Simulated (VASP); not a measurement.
Write the native input for VASP 6.6.1 that does the following.

| Property | Result |
| --- | --- |
| Task | single point |
| Functional | PBE |
| Potentials or basis | VASP PAW PBE potentials, release 64 (Ni, O) |
| Cutoff | 520 eV |
| k mesh | 14 × 14 × 12 |
| Occupations | gaussian, width 0.1 eV |
| Spin | no spin polarisation |
| Dipole correction | no |
| Further INCAR settings | ALGO = Normal; EDIFF = 1e-07; NBANDS = 24 |

The structure of NiO lies in POSCAR:

```
NiO
1.0
    2.0348864212     -2.4011384687      0.0000000000
    2.0348864212      2.4011384687      0.0000000000
    0.0000000000      0.0000000000      4.2606158739
Ni O
2 2
Direct
    0.3178139831      0.3178139831      0.5000000000
    0.6821860169      0.6821860169      0.0000000000
    0.2138308252      0.7861691748      0.7500000000
    0.7861691748      0.2138308252      0.2500000000
```

These files were run (other wordings do the same):

INCAR

```
  ALGO = Normal
  EDIFF = 1E-7
  ENCUT = 520
  GGA = PE
  ISIF = 2
  ISMEAR = 0
  LASPH = T
  LCHARG = T
  LELF = T
  LREAL = F
  LVHAR = T
  LWAVE = F
  NBANDS = 24
  NELM = 80
  PREC = Accurate
  SIGMA = 0.1
```

KPOINTS

```
k-points
0
Gamma
  14 14 12
```

Potentials or basis: VASP PAW PBE potentials, release 64 (Ni, O).

Run with:

```sh
$ cat potpaw_PBE.64/Ni/POTCAR potpaw_PBE.64/O/POTCAR > POTCAR
$ mpirun -np 1 vasp_std > vasp.out
```

It gave:

```json
{
  "Pressure": "0.4 GPa",
  "Largest force": "0.033 eV/Å",
  "Band gap on the k mesh": "zero (band 16 reaches 6.69 eV, above the bottom of band 17 at 6.02 eV)"
}
```

Caveat: the run has no spin polarisation; semilocal functionals often make such compounds metallic where correlation or magnetic order opens a gap, which also shifts bond lengths.

It took 120 s on 1 thread of Intel(R) Xeon(R) 6975P-C (Granite Rapids), on a shared host, peak memory 0.41 GiB.
